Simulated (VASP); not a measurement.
# BaTe (Fm-3m) in VASP: a series of runs

The runs below take BaTe through elastic constants, with PBEsol.

All numbers are computed with VASP 6.6.1; they aren't measurements. Logs are shortened: lines on timing, memory, paths and dates and some standing lists are left out, and cuts for length are marked.

### Step 1. The cell of the first run

The structure is cubic, space group Fm-3m (No. 225). Conventional cell: a = 6.361 Å, b = 6.361 Å, c = 6.361 Å, α = 90.00°, β = 90.00°, γ = 90.00°. Within 4.2 Å of Ba (site symmetry m-3m) lie 6 Te at 3.18 Å. Within 4.2 Å of Te (site symmetry m-3m) lie 6 Ba at 3.18 Å.

### Step 2. Elastic constants, PBEsol

File INCAR:

```
PREC = Accurate ; ENCUT = 600
EDIFF = 1E-8 ; ISMEAR = 0
SIGMA = 0.01 ; LREAL = F
LASPH = T ; NELM = 100
ALGO = Normal ; ISIF = 3
LWAVE = F ; LCHARG = T
GGA = PS ; IBRION = 6
NFREE = 2 ; POTIM = 0.015
NSW = 1
```

File KPOINTS:

```
Automatic mesh
0
Gamma
  6 6 6
```

File POSCAR:

```
BaTe
1.0
    0.0000000000      3.1805801044      3.1805801044
    3.1805801044      0.0000000000      3.1805801044
    3.1805801044      3.1805801044      0.0000000000
Ba Te
1 1
Direct
    0.0000000000      0.0000000000      0.0000000000
    0.5000000000      0.5000000000      0.5000000000
```

Potentials or basis: VASP PAW PBE potentials, release 64 (Ba_sv, Te).

The run is started by

```console
> cat potpaw_PBE.64/Ba_sv/POTCAR potpaw_PBE.64/Te/POTCAR > POTCAR
> mpirun -np 1 vasp_std > vasp.out
```

OUTCAR:

```text
PREC = Accurate
   ENCUT = 600
   EDIFF = 1E-8
   ISMEAR = 0
   LREAL = F
   LASPH = T
   NELM = 100
   ISIF = 3
   GGA = PS
   IBRION = 6
   NFREE = 2
   POTIM = 0.015
   NSW = 1

 ion  position               nearest neighbor table
   1  0.000  0.000  0.000-   2 3.18   2 3.18   2 3.18   2 3.18   2 3.18   2 3.18
   2  0.500  0.500  0.500-   1 3.18   1 3.18   1 3.18   1 3.18   1 3.18   1 3.18

  LATTYP: Found a face centered cubic cell.
 ALAT       =     6.3611602088

  Lattice vectors:

 A1 = (   0.0000000000,   3.1805801044,   3.1805801044)
 A2 = (   3.1805801044,   0.0000000000,   3.1805801044)
 A3 = (   3.1805801044,   3.1805801044,   0.0000000000)

Analysis of symmetry for initial positions (statically):
=====================================================================
 Subroutine PRICEL returns:
 Original cell was already a primitive cell.

 Routine SETGRP: Setting up the symmetry group for a
 face centered cubic supercell.

 Subroutine GETGRP returns: Found 48 space group operations
 (whereof 48 operations were pure point group operations)
 out of a pool of 48 trial point group operations.

The static configuration has the point symmetry O_h .

Analysis of symmetry for dynamics (positions and initial velocities):
=====================================================================
 Subroutine PRICEL returns:
 Original cell was already a primitive cell.

 Routine SETGRP: Setting up the symmetry group for a
 face centered cubic supercell.

 Subroutine GETGRP returns: Found 48 space group operations
 (whereof 48 operations were pure point group operations)
 out of a pool of 48 trial point group operations.

The dynamic configuration has the point symmetry O_h .

 Subroutine INISYM returns: Found 48 space group operations
 (whereof 48 operations are pure point group operations),
 and found     1 'primitive' translations

----------------------------------------------------------------------------------------

                                     Primitive cell

  volume of cell :      64.3501

  direct lattice vectors                    reciprocal lattice vectors
     0.000000000  3.180580104  3.180580104    -0.157204027  0.157204027  0.157204027
     3.180580104  0.000000000  3.180580104     0.157204027 -0.157204027  0.157204027
     3.180580104  3.180580104  0.000000000     0.157204027  0.157204027 -0.157204027

  length of vectors
     4.498019520  4.498019520  4.498019520     0.272285362  0.272285362  0.272285362

  position of ions in fractional coordinates (direct lattice)
     0.000000000  0.000000000  0.000000000
     0.500000000  0.500000000  0.500000000

  ion indices of the primitive-cell ions
   primitive index   ion index
                 1           1
                 2           2

----------------------------------------------------------------------------------------

 KPOINTS: Automatic mesh

Automatic generation of k-mesh.
 Grid dimensions read from file:
 generate k-points for:    6    6    6

 Generating k-lattice:

  Cartesian coordinates                     Fractional coordinates (reciprocal lattice)
    -0.026200671  0.026200671  0.026200671     0.166666667  0.000000000  0.000000000
     0.026200671 -0.026200671  0.026200671     0.000000000  0.166666667  0.000000000
     0.026200671  0.026200671 -0.026200671     0.000000000  0.000000000  0.166666667

  Length of vectors
     0.045380894  0.045380894  0.045380894

  Shift w.r.t. Gamma in fractional coordinates (k-lattice)
     0.000000000  0.000000000  0.000000000

 Subroutine IBZKPT returns following result:
 ===========================================

 Found     16 irreducible k-points:

 Following reciprocal coordinates:
            Coordinates               Weight
  0.000000  0.000000  0.000000      1.000000
  0.166667  0.000000  0.000000      8.000000
  0.333333  0.000000  0.000000      8.000000
  0.500000  0.000000  0.000000      4.000000
  0.166667  0.166667  0.000000      6.000000
  0.333333  0.166667  0.000000     24.000000
[... 8 lines left out ...]
 -0.333333  0.333333  0.166667     24.000000
 -0.333333  0.500000  0.166667     12.000000
   k-points           NKPTS =     16   k-points in BZ     NKDIM =     16   number of bands    NBANDS=     12
   number of dos      NEDOS =    301   number of ions     NIONS =      2
   total plane-waves  NPLWV =  46656
[... 40 lines left out ...]
   GGA     = PS    functional components
   LHFCALC =     F    Hartree Fock is set to
   AEXX    =    0.0000 exact exchange contribution
   IVDW    =     0    specifies the selected vdW correction
   LEPSILON=     F    determine dielectric tensor
   LRPA    =     F    only Hartree local field effects (RPA)
 finite differences with symmetry
 non-spin polarized calculation
 Gauss-broadening in eV      SIGMA  =   0.01
  energy-cutoff  :      600.00
  volume of cell :       64.35
 maximum number of plane-waves:      2168
   NGX = 17   NGY = 17   NGZ = 17

--------------------------------------- Ionic step        1  -------------------------------------------

 number of electron      16.0000000 magnetization

 Free energy of the ion-electron system (eV)
  ---------------------------------------------------
  ext. energy  EPLUGINS =         0.00000000
  ---------------------------------------------------
  free energy    TOTEN  =        -8.40434063 eV

  energy without entropy =       -8.40434063  energy(sigma->0) =       -8.40434063

------------------------ aborting loop because EDIFF is reached ----------------------------------------

  FORCE on cell =-STRESS in cart. coord.  units (eV):
  Direction    XX          YY          ZZ          XY          YZ          ZX
  --------------------------------------------------------------------------------------
  -------------------------------------------------------------------------------------
  Total        6.3835023      6.3835023      6.3835023     -0.0000000     -0.0000000     -0.0000000
  in kB      158.9353828    158.9353828    158.9353828     -0.0000000     -0.0000000     -0.0000000
  external PRESSURE =     158.9353828 kB  Pullay stress =       0.0000000 kB
[... 89 lines left out ...]
  FREE ENERGIE OF THE ION-ELECTRON SYSTEM (eV)
  ---------------------------------------------------
  free  energy   TOTEN  =        -8.2971716057 eV

  energy  without entropy=       -8.2971716057  energy(sigma->0) =       -8.29717161

[... ionic steps 4 to 14 ...]

--------------------------------------- Ionic step       15  -------------------------------------------

 number of electron      16.0000000 magnetization

------------------------ aborting loop because EDIFF is reached ----------------------------------------
[... 67 lines left out ...]
--------------------------------------- Ionic step       17  -------------------------------------------

 number of electron      16.0000000 magnetization

 Free energy of the ion-electron system (eV)
  ---------------------------------------------------
  ext. energy  EPLUGINS =         0.00000000
  ---------------------------------------------------
  free energy    TOTEN  =        -8.40374998 eV

  energy without entropy =       -8.40374998  energy(sigma->0) =       -8.40374998

 E-fermi :   4.3873     XC(G=0):  -9.6201

 val. band max:        4.3203159866   @ k =   0.0000   0.0000   0.0000
 cond. band min:       4.8551092201   @ k =   0.0000   0.5000   0.5000
 fundamental gap:      0.5347932334
 Fermi energy:         4.3872831555

 k-point     1 :       0.0000    0.0000    0.0000
  band No.  band energies     occupation
      1     -22.1370      2.00000
      2      -7.3432      2.00000
      3      -7.3427      2.00000
      4      -7.3427      2.00000
      5      -6.0315      2.00000
      6       4.3199      2.00000
      7       4.3199      2.00000
      8       4.3203      2.00000
      9       6.7876      0.00000
     10       6.7885      0.00000
     11       6.7885      0.00000
     12       7.8069      0.00000
[... 331 lines left out ...]
 k-point    24 :       0.0000   -0.3333    0.3333
  band No.  band energies     occupation
      1     -22.0568      2.00000
      2      -8.2877      2.00000
      3      -7.8188      2.00000
      4      -7.4590      2.00000
      5      -4.7950      2.00000
      6       2.0915      2.00000
      7       2.8720      2.00000
      8       3.2082      2.00000
      9       7.2716      0.00000
     10       9.2742      0.00000
     11       9.3763      0.00000
     12      10.1970      0.00000

 [... further k-points ...]

------------------------ aborting loop because EDIFF is reached ----------------------------------------

  FORCE on cell =-STRESS in cart. coord.  units (eV):
  Direction    XX          YY          ZZ          XY          YZ          ZX
  --------------------------------------------------------------------------------------
  -------------------------------------------------------------------------------------
  Total        6.3908798      6.3811270      6.3811270      0.0000000      0.0000000      0.0000000
  in kB      159.1190660    158.8762431    158.8762431      0.0000000      0.0000000      0.0000000
  external PRESSURE =     158.9571841 kB  Pullay stress =       0.0000000 kB
[... 17 lines left out ...]
  FREE ENERGIE OF THE ION-ELECTRON SYSTEM (eV)
  ---------------------------------------------------
  free  energy   TOTEN  =        -8.4037499766 eV

  energy  without entropy=       -8.4037499766  energy(sigma->0) =       -8.40374998

 INTERNAL STRAIN TENSORS FROM STRAINED CELLS
 ============================================

 INTERNAL STRAIN TENSOR FOR ION    1 for displacements in x,y,z  (eV/Angst):
          X           Y           Z          XY          YZ          ZX
  --------------------------------------------------------------------------------
  x     0.00000     0.00000     0.00000     0.00000     0.00000     0.00000
  y    -0.00000     0.00000     0.00000    -0.00000     0.00000     0.00000
  z     0.00000     0.00000     0.00000     0.00000     0.00000     0.00000

 INTERNAL STRAIN TENSORS FROM DISPLACED ATOMS
 ============================================

 INTERNAL STRAIN TENSOR FOR ION    1 for displacements in x,y,z  (eV/Angst):
          X           Y           Z          XY          YZ          ZX
  --------------------------------------------------------------------------------
  x     0.00000     0.00000     0.00000     0.00000     0.00000     0.00000
  y     0.00000     0.00000     0.00000     0.00000     0.00000     0.00000
  z     0.00000     0.00000     0.00000     0.00000     0.00000     0.00000

 INTERNAL STRAIN TENSOR FOR ION    2 for displacements in x,y,z  (eV/Angst):
          X           Y           Z          XY          YZ          ZX
  --------------------------------------------------------------------------------
  x     0.00000     0.00000     0.00000     0.00000     0.00000     0.00000
  y     0.00000     0.00000     0.00000     0.00000     0.00000     0.00000
  z     0.00000     0.00000     0.00000     0.00000     0.00000     0.00000

 Eigenvectors and eigenvalues of the dynamical matrix
 ----------------------------------------------------

   1 f  =    4.407397 THz    27.692489 2PiTHz  147.014923 cm-1    18.227519 meV
             X         Y         Z           dx          dy          dz
      0.000000  0.000000  0.000000     0.000000    0.694155    0.000000
      3.180580  3.180580  3.180580     0.000000   -0.719825    0.000000
[... 21 lines left out ...]
   6 f/i=    0.000923 THz     0.005802 2PiTHz    0.030800 cm-1     0.003819 meV
             X         Y         Z           dx          dy          dz
      0.000000  0.000000  0.000000     0.000000    0.000000    0.719825
      3.180580  3.180580  3.180580     0.000000    0.000000    0.694155

--------------------------------------------------------------------------------------------------------

 ELASTIC MODULI CONTR FROM IONIC RELAXATION (kBar)
 Direction    XX          YY          ZZ          XY          YZ          ZX
 --------------------------------------------------------------------------------
 XX           0.0000      0.0000      0.0000      0.0000      0.0000      0.0000
 YY           0.0000      0.0000      0.0000      0.0000      0.0000      0.0000
 ZZ           0.0000      0.0000      0.0000      0.0000      0.0000      0.0000
 XY           0.0000      0.0000      0.0000      0.0000      0.0000      0.0000
 YZ           0.0000      0.0000      0.0000      0.0000      0.0000      0.0000
 ZX           0.0000      0.0000      0.0000      0.0000      0.0000      0.0000
 --------------------------------------------------------------------------------

 TOTAL ELASTIC MODULI (kBar)
 Direction    XX          YY          ZZ          XY          YZ          ZX
 --------------------------------------------------------------------------------
 XX        2248.7993     26.8328     26.8328      0.0000     -0.0000     -0.0000
 YY          26.8328   2248.7993     26.8328      0.0000     -0.0000      0.0000
 ZZ          26.8328     26.8328   2248.7993     -0.0000      0.0000      0.0000
 XY           0.0000      0.0000     -0.0000     25.3900     -0.0000     -0.0000
 YZ          -0.0000     -0.0000      0.0000     -0.0000     25.3900      0.0000
 ZX          -0.0000      0.0000      0.0000     -0.0000      0.0000     25.3900
 --------------------------------------------------------------------------------
```

It took 2.9 min on 1 thread of Intel Xeon 6975P-C (Granite Rapids), shared host; peak memory 0.29 GiB.

What came out:

```yaml
Elastic_constants_C11_C12_C44: 241, 19, 3 GPa
Voigt_bulk_modulus: 93 GPa
Highest_phonon_frequency_at_Γ_LO-TO_splitting_left_out: 147 cm⁻¹
```

Phonon frequencies in cm⁻¹ (negative: imaginary):
```
              q point        frequencies
(0.000, 0.000, 0.000)  0 0 0 147 147 147
```

Elastic tensor in Voigt notation (GPa, in the Cartesian axes of the cell as first typed):
```
241  19  19   0   0   0
 19 241  19   0   0   0
 19  19 241   0   0   0
  0   0   0   3   0   0
  0   0   0   0   3   0
  0   0   0   0   0   3
```

Clamped-ion elastic tensor (GPa):
```
241  19  19   0   0   0
 19 241  19   0   0   0
 19  19 241   0   0   0
  0   0   0   3   0   0
  0   0   0   0   3   0
  0   0   0   0   0   3
```

On the elastic constants: the cell is under a pressure of 15.9 GPa, the mean of the first three numbers on OUTCAR's first "in kB" line. VASP's IBRION = 6 tables leave the pressure out of the nine constants of the upper-left block (C11, C12, …, C33). This is a convention, and it matters only for a stressed cell: the moduli and the test of stability need the slopes of stress against strain, which include it. So 15.9 GPa was added to those nine, and the others, such as C44, are unchanged. That makes C11 241 GPa in place of 225, and the Voigt bulk modulus 93 GPa in place of 77. The table in the OUTCAR excerpt is as VASP printed it.

Caveat: the cell is under stress, which shifts elastic constants; the PAW data sets were made with another functional, which shifts forces and pressure a little; spin-orbit coupling is left out, which moves the levels of the heavy elements.

[end of part 1 of 2]
